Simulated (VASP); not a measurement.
# Lu (Im-3m) in VASP: further runs, part 3 of 3

VASP 6.6.1. Earlier steps stand in the parts before.

## (4) Electric field gradients, PBE (volume scaled by 0.9405)

INCAR

```
SYSTEM = Lu
ALGO = Normal
EDIFF = 1E-8
ENCUT = 520
GGA = PE
ISIF = 2
ISMEAR = -1
LASPH = .TRUE.
LCHARG = .FALSE.
LEFG = .TRUE.
LREAL = .FALSE.
LWAVE = .FALSE.
NBANDS = 18
NELM = 80
PREC = Accurate
SIGMA = 0.08
```

KPOINTS

```
k-points
0
G
  15 15 15
  0 0 0
```

POSCAR

```
Lu
1.0
   -1.9104979226      1.9104979226      1.9104979226
    1.9104979226     -1.9104979226      1.9104979226
    1.9104979226      1.9104979226     -1.9104979226
Lu
1
Direct
    0.0000000000      0.0000000000      0.0000000000
```

Potentials or basis: VASP PAW PBE potentials, release 64 (Lu).

On the command line:

```sh
> cat potpaw_PBE.64/Lu/POTCAR > POTCAR
> mpirun -np 1 vasp_std > vasp.out
```

OUTCAR:

```text
SYSTEM = Lu
   EDIFF = 1E-8
   ENCUT = 520
   GGA = PE
   ISIF = 2
   ISMEAR = -1
   LASPH = .TRUE.
   LREAL = .FALSE.
   NELM = 80
   PREC = Accurate

 ion  position               nearest neighbor table
   1  0.000  0.000  0.000-

  LATTYP: Found a body centered cubic cell.
 ALAT       =     3.8209958452

  Lattice vectors:

 A1 = (  -1.9104979226,   1.9104979226,   1.9104979226)
 A2 = (   1.9104979226,  -1.9104979226,   1.9104979226)
 A3 = (   1.9104979226,   1.9104979226,  -1.9104979226)

Analysis of symmetry for initial positions (statically):
=====================================================================
 Subroutine PRICEL returns:
 Original cell was already a primitive cell.

 Routine SETGRP: Setting up the symmetry group for a
 body centered cubic supercell.

 Subroutine GETGRP returns: Found 48 space group operations
 (whereof 48 operations were pure point group operations)
 out of a pool of 48 trial point group operations.

The static configuration has the point symmetry O_h .

Analysis of symmetry for dynamics (positions and initial velocities):
=====================================================================
 Subroutine PRICEL returns:
 Original cell was already a primitive cell.

 Routine SETGRP: Setting up the symmetry group for a
 body centered cubic supercell.

 Subroutine GETGRP returns: Found 48 space group operations
 (whereof 48 operations were pure point group operations)
 out of a pool of 48 trial point group operations.

The dynamic configuration has the point symmetry O_h .

 Subroutine INISYM returns: Found 48 space group operations
 (whereof 48 operations are pure point group operations),
 and found     1 'primitive' translations

----------------------------------------------------------------------------------------

                                     Primitive cell

  volume of cell :      27.8933

  direct lattice vectors                    reciprocal lattice vectors
    -1.910497923  1.910497923  1.910497923     0.000000000  0.261711878  0.261711878
     1.910497923 -1.910497923  1.910497923     0.261711878  0.000000000  0.261711878
     1.910497923  1.910497923 -1.910497923     0.261711878  0.261711878  0.000000000

  length of vectors
     3.309079470  3.309079470  3.309079470     0.370116488  0.370116488  0.370116488

  position of ions in fractional coordinates (direct lattice)
     0.000000000  0.000000000  0.000000000

  ion indices of the primitive-cell ions
   primitive index   ion index
                 1           1

----------------------------------------------------------------------------------------

 KPOINTS: k-points

Automatic generation of k-mesh.
 Grid dimensions read from file:
 generate k-points for:   15   15   15

 Generating k-lattice:
[... 55 lines left out ...]
   ICHARG =      2    charge: 1-file 2-atom 10-const
   ISPIN  =      1    spin polarized calculation?
   LNONCOLLINEAR =      F non collinear calculations
   LSORBIT =      F    spin-orbit coupling
   LASPH  =      T    aspherical Exc in radial PAW
   ENCUT  =  520.0 eV  38.22 Ry    6.18 a.u.   6.15  6.15  6.15*2*pi/ulx,y,z
   NELM   =     80;   NELMIN=  2; NELMDL= -5     # of ELM steps
   EDIFF  = 0.1E-07   stopping-criterion for ELM
   LREAL  =      F    real-space projection
   EDIFFG = 0.1E-06   stopping-criterion for IOM
   NSW    =      0    number of steps for IOM
   IBRION =     -1    ionic relax: 0-MD 1-quasi-New 2-CG
   NFREE  =      0    steps in history (QN), initial steepest desc. (CG)
   ISIF   =      2    stress and relaxation
   ISYM   =      2    0-nonsym 1-usesym 2-fastsym
   POTIM  = 0.5000    time-step for ionic-motion
   TEBEG  =    0.0;   TEEND  =   0.0 temperature during run
   PSTRESS=    0.0 pullay stress
   NELECT =      25.0000    total number of electrons
   NUPDOWN=      -1.0000    fix difference up-down
   EMIN   =  10.00;   EMAX   =-10.00  energy-range for DOS
   EFERMI =   0.00;   METHOD = LEGACY
   ISMEAR =    -1;   SIGMA  =   0.08  broadening in eV -4-tet -1-fermi 0-gaus
   EFERMI_NEDOS =   21; number of points for ismear=-14 and -15
   IALGO  =     38    algorithm
   IMIX   =      4    mixing-type and parameters
     AMIX     =   0.40;   BMIX     =  1.00
     AMIX_MAG =   1.60;   BMIX_MAG =  1.00
  volume/ion in A,a.u.               =      27.89       188.23
  Fermi-wavevector in a.u.,A,eV,Ry     =   1.578416  2.982775 33.897535  2.491399
  Thomas-Fermi vector in A             =   2.678951
   LORBIT       =      0    0 simple, 1 ext, 2 COOP (PROOUT), +10 PAW based schemes
   GGA     = PE    functional components
   LHFCALC =     F    Hartree Fock is set to
   AEXX    =    0.0000 exact exchange contribution
   IVDW    =     0    specifies the selected vdW correction
   LEPSILON=     F    determine dielectric tensor
   LRPA    =     F    only Hartree local field effects (RPA)
 non-spin polarized calculation
  energy-cutoff  :      520.00
  volume of cell :       27.89
 maximum number of plane-waves:       767
 NGX is ok and might be reduce to    28
   NGX = 13   NGY = 13   NGZ = 13

 number of electron      25.0000005 magnetization

 Free energy of the ion-electron system (eV)
  ---------------------------------------------------
  ext. energy  EPLUGINS =         0.00000000
  ---------------------------------------------------
  free energy    TOTEN  =        -4.38667100 eV

  energy without entropy =       -4.34158249  energy(sigma->0) =       -4.36412675

 E-fermi :   2.5579     XC(G=0): -10.8787

 val. band max:        2.5407961821   @ k =   0.3333   0.2000   0.1333
 cond. band min:       2.5604878969   @ k =   0.2667   0.2000   0.0000
 fundamental gap:      0.0196917148
 Fermi energy:         2.5578627131

 k-point     1 :       0.0000    0.0000    0.0000
  band No.  band energies     occupation
      1     -53.7489      2.00000
      2     -24.1394      2.00000
      3     -24.1394      2.00000
      4     -24.1394      2.00000
      5      -3.7243      2.00000
      6      -2.5374      2.00000
[... 481 lines left out ...]
      5      -2.5188      2.00000
      6      -2.5102      2.00000
[... 10 lines left out ...]
     17       9.9313      0.00000
     18      10.8204      0.00000

 [... further k-points ...]
[... 5 lines left out ...]
  --------------------------------------------------------------------------------------
  -------------------------------------------------------------------------------------
  Total        0.5330744      0.5330744      0.5330744      0.0000000      0.0000000      0.0000000
  in kB       30.6195432     30.6195432     30.6195432      0.0000000      0.0000000      0.0000000
  external PRESSURE =      30.6195432 kB  Pullay stress =       0.0000000 kB

 VOLUME and BASIS-vectors are now :
 -----------------------------------------------------------------------------
  energy-cutoff  :      520.00
  volume of cell :       27.89
      direct lattice vectors                 reciprocal lattice vectors
    -1.910497923  1.910497923  1.910497923     0.000000000  0.261711878  0.261711878
     1.910497923 -1.910497923  1.910497923     0.261711878  0.000000000  0.261711878
     1.910497923  1.910497923 -1.910497923     0.261711878  0.261711878  0.000000000

 POSITION                                       TOTAL-FORCE (eV/Angst)
 -----------------------------------------------------------------------------------
      0.00000      0.00000      0.00000         0.000000     -0.000000      0.000000
 -----------------------------------------------------------------------------------
    total drift:                                0.000000      0.000000      0.000000

  FREE ENERGIE OF THE ION-ELECTRON SYSTEM (eV)
  ---------------------------------------------------
  free  energy   TOTEN  =        -4.3866710004 eV

  energy  without entropy=       -4.3415824905  energy(sigma->0) =       -4.36412675

 Electric field gradients (V/A^2)
---------------------------------------------------------------------
 ion       V_xx      V_yy      V_zz      V_xy      V_xz      V_yz
---------------------------------------------------------------------
   1       0.000     0.000     0.000     0.001     0.001     0.001
---------------------------------------------------------------------

 Electric field gradients after diagonalization (V/A^2)
 (convention: |V_zz| > |V_xx| > |V_yy|)
----------------------------------------------------------------------
 ion       V_xx      V_yy      V_zz     asymmetry (V_yy - V_xx)/ V_zz
----------------------------------------------------------------------
   1      -0.001    -0.001     0.002       0.000
----------------------------------------------------------------------

           NMR quadrupolar parameters

 Cq : quadrupolar parameter    Cq=e*Q*V_zz/h
 eta: asymmetry parameters     (V_yy - V_xx)/ V_zz
 Q  : nuclear electric quadrupole moment in mb (millibarn)
----------------------------------------------------------------------
 ion       Cq(MHz)       eta       Q (mb)
----------------------------------------------------------------------
   1       0.000       0.000       1.000
----------------------------------------------------------------------
```

It took 2.1 min on 1 thread of AMD EPYC 7R13, shared host; peak memory 0.18 GiB.

Results:

```yaml
Free_energy: -4.3867 eV
Pressure: 3.1 GPa
```

Caveat: without QUAD_EFG the Cq values of the log hold for a quadrupole moment of 1 mb, not for the nuclei; spin-orbit coupling is left out, which moves the levels of the heavy elements.

## (5) Electric field gradients, PBE (volume scaled by 0.98)

INCAR

```
PREC     = Accurate       # precision mode
ENCUT    = 520            # plane-wave cutoff, eV
EDIFF    = 1E-8           # SCF threshold, eV
ISMEAR   = -1             # smearing method
SIGMA    = 0.08           # smearing width, eV
LREAL    = F              # projectors in reciprocal space
LASPH    = T              # aspherical terms in the spheres
NELM     = 100            # most SCF steps
ALGO     = Normal         # electronic algorithm
ISIF     = 2              # what is computed and relaxed
LWAVE    = F              # write WAVECAR
LCHARG   = F              # write CHGCAR
GGA      = PE             # functional
LEFG     = T            
NBANDS   = 18             # bands
```

KPOINTS

```
Automatic mesh
0
Gamma
  15 15 15
```

POSCAR

```
Lu
1.0
   -1.9368782772      1.9368782772      1.9368782772
    1.9368782772     -1.9368782772      1.9368782772
    1.9368782772      1.9368782772     -1.9368782772
Lu
1
Direct
    0.0000000000      0.0000000000      0.0000000000
```

Potentials or basis: VASP PAW PBE potentials, release 64 (Lu).

On the command line:

```sh
> cat potpaw_PBE.64/Lu/POTCAR > POTCAR
> mpirun -np 1 vasp_std > vasp.out
```

OUTCAR:

```text
PREC = Accurate
   ENCUT = 520
   EDIFF = 1E-8
   ISMEAR = -1
   LREAL = F
   LASPH = T
   NELM = 100
   ISIF = 2
   GGA = PE

 ion  position               nearest neighbor table
   1  0.000  0.000  0.000-

  LATTYP: Found a body centered cubic cell.
 ALAT       =     3.8737565544

  Lattice vectors:

 A1 = (  -1.9368782772,   1.9368782772,   1.9368782772)
 A2 = (   1.9368782772,  -1.9368782772,   1.9368782772)
[... 710 lines left out ...]
    total drift:                                0.000000      0.000000      0.000000

  FREE ENERGIE OF THE ION-ELECTRON SYSTEM (eV)
  ---------------------------------------------------
  free  energy   TOTEN  =        -4.4018165153 eV

  energy  without entropy=       -4.3553856531  energy(sigma->0) =       -4.37860108

 Electric field gradients (V/A^2)
---------------------------------------------------------------------
 ion       V_xx      V_yy      V_zz      V_xy      V_xz      V_yz
---------------------------------------------------------------------
   1      -0.000     0.000     0.000     0.002     0.002     0.002
---------------------------------------------------------------------

 Electric field gradients after diagonalization (V/A^2)
 (convention: |V_zz| > |V_xx| > |V_yy|)
----------------------------------------------------------------------
 ion       V_xx      V_yy      V_zz     asymmetry (V_yy - V_xx)/ V_zz
----------------------------------------------------------------------
   1      -0.002    -0.002     0.004       0.000
----------------------------------------------------------------------

           NMR quadrupolar parameters

 Cq : quadrupolar parameter    Cq=e*Q*V_zz/h
 eta: asymmetry parameters     (V_yy - V_xx)/ V_zz
 Q  : nuclear electric quadrupole moment in mb (millibarn)
----------------------------------------------------------------------
 ion       Cq(MHz)       eta       Q (mb)
----------------------------------------------------------------------
   1       0.000       0.000       1.000
----------------------------------------------------------------------
```

OSZICAR:

```text
N       E                     dE             d eps       ncg     rms          rms(c)
DAV:   1     0.844397535061E+02    0.84440E+02   -0.10292E+04  5316   0.462E+03
DAV:   2     0.167254996061E+01   -0.82767E+02   -0.81000E+02  4470   0.366E+02
DAV:   3    -0.427170720446E+01   -0.59443E+01   -0.58793E+01  4770   0.740E+01
DAV:   4    -0.449568156513E+01   -0.22397E+00   -0.22290E+00  6204   0.115E+01
DAV:   5    -0.450004371255E+01   -0.43621E-02   -0.43604E-02  5088   0.142E+00    0.355E+00
DAV:   6    -0.442534093820E+01    0.74703E-01   -0.20338E-01  7164   0.716E+00    0.168E+00
DAV:   7    -0.440365746073E+01    0.21683E-01   -0.35810E-02  5788   0.150E+00    0.329E-01
DAV:   8    -0.440165299722E+01    0.20045E-02   -0.50040E-03  6764   0.773E-01    0.113E-01
DAV:   9    -0.440181633801E+01   -0.16334E-03   -0.49751E-04  5040   0.265E-01    0.407E-02
DAV:  10    -0.440181570352E+01    0.63450E-06   -0.71348E-05  5900   0.855E-02    0.127E-02
DAV:  11    -0.440181685107E+01   -0.11476E-05   -0.50901E-06  5038   0.233E-02    0.551E-03
DAV:  12    -0.440181660055E+01    0.25052E-06   -0.44633E-07  5436   0.832E-03    0.538E-04
DAV:  13    -0.440181648558E+01    0.11497E-06   -0.34804E-08  4896   0.240E-03    0.484E-04
DAV:  14    -0.440181651331E+01   -0.27736E-07   -0.76946E-09  3248   0.810E-04    0.730E-05
DAV:  15    -0.440181651531E+01   -0.20009E-08   -0.95205E-10  2576   0.303E-04
   1 F= -.44018165E+01 E0= -.43786011E+01  d E =-.464309E-01
```

stdout:

```text
POSCAR found type information on POSCAR Lu
 POSCAR found :  1 types and       1 ions
 scaLAPACK will be used
 LDA part: xc-table for (Slater+PW92), standard interpolation
 POSCAR, INCAR and KPOINTS ok, starting setup
 FFT: planning ... GRIDC
 FFT: planning ... GRID_SOFT
 FFT: planning ... GRID
 WAVECAR not read
 entering main loop
ion   1
```

It took 1.7 min on 1 thread of AMD EPYC 7R13, shared host; peak memory 0.18 GiB.

What came out:

```
Free energy : -4.4018 eV
Pressure    : 1.0 GPa
```

Caveat: without QUAD_EFG the Cq values of the log hold for a quadrupole moment of 1 mb, not for the nuclei; spin-orbit coupling is left out, which moves the levels of the heavy elements.

## (6) Overview

```tsv
cell	k mesh	gap on the mesh (eV)	pressure (GPa)
a = 3.377 Å, angles 109.5°, 1 atom	22 × 22 × 22	none	0.1
a = 3.309 Å, angles 109.5°, 1 atom	15 × 15 × 15	none	3.1
a = 3.355 Å, angles 109.5°, 1 atom	15 × 15 × 15	none	1.0
```

Alike in all rows: task electric field gradients; level PBE; potentials or basis VASP PAW PBE potentials, release 64 (Lu); no spin polarisation; cutoff (eV) 520; smearing fermi-dirac 0.08 eV.

Caveats: spin-orbit coupling is left out, which moves the levels of the heavy elements.

Absolute energies hang on the potentials; compare differences alone.
